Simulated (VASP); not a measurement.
Input of a VASP 6.6.1 run:

Contents of INCAR:

```
SYSTEM = SiSnSeS2
ALGO = Normal ; EDIFF = 1E-6
ENCUT = 500 ; GGA = PE
GGA_COMPAT = .False. ; ISIF = 2
ISMEAR = 0 ; LASPH = .True.
LCHARG = .True. ; LELF = .True.
LREAL = .False. ; LVHAR = .True.
LWAVE = .False. ; NBANDS = 26
NELM = 120 ; PREC = Accurate
SIGMA = 0.15
```

The input KPOINTS:

```
k-points
0
Gamma
  4 4 4
  0 0 0
```

POSCAR

```
SiSnSeS2
1.0
   -2.4843497183      2.4843497183      4.6480395934
    2.4843497183     -2.4843497183      4.6480395934
    2.4843497183      2.4843497183     -4.6480395934
Si Sn Se S
1 1 1 2
Direct
    0.2500000000      0.7500000000      0.5000000000
    0.0000000000      0.0000000000      0.0000000000
    0.7500000000      0.2500000000      0.5000000000
    0.6946183455      0.6946183455      0.0000000000
    0.3053816545      0.3053816545      0.0000000000
```

Potentials or basis: VASP PAW PBE potentials, release 64 (Si, Sn_d, Se, S).

Launch:

```bash
$ cat potpaw_PBE.64/Si/POTCAR potpaw_PBE.64/Sn_d/POTCAR potpaw_PBE.64/Se/POTCAR potpaw_PBE.64/S/POTCAR > POTCAR
$ mpirun -np 1 vasp_std > vasp.out
```

Question: Predict the band gap on the k mesh.

Answer: Zero (bands 18 and 19 overlap by 2.45 eV).

Question: Estimate the largest force.

Answer: 0.031 eV/Å.

Forces in eV/Å, atoms in the order of the input:
```
Si   0.000  0.000  0.000
Sn   0.000  0.000  0.000
Se   0.000  0.000  0.000
S    0.000  0.000 -0.031
S    0.000  0.000  0.031
```

Caveat: spin-orbit coupling is left out, which moves the levels of the heavy elements.

Cost: the PBE single point behind this (5 atoms in its input) took 52 s on one MPI rank of Intel Xeon 8259CL. The host was shared, so the time is rough.
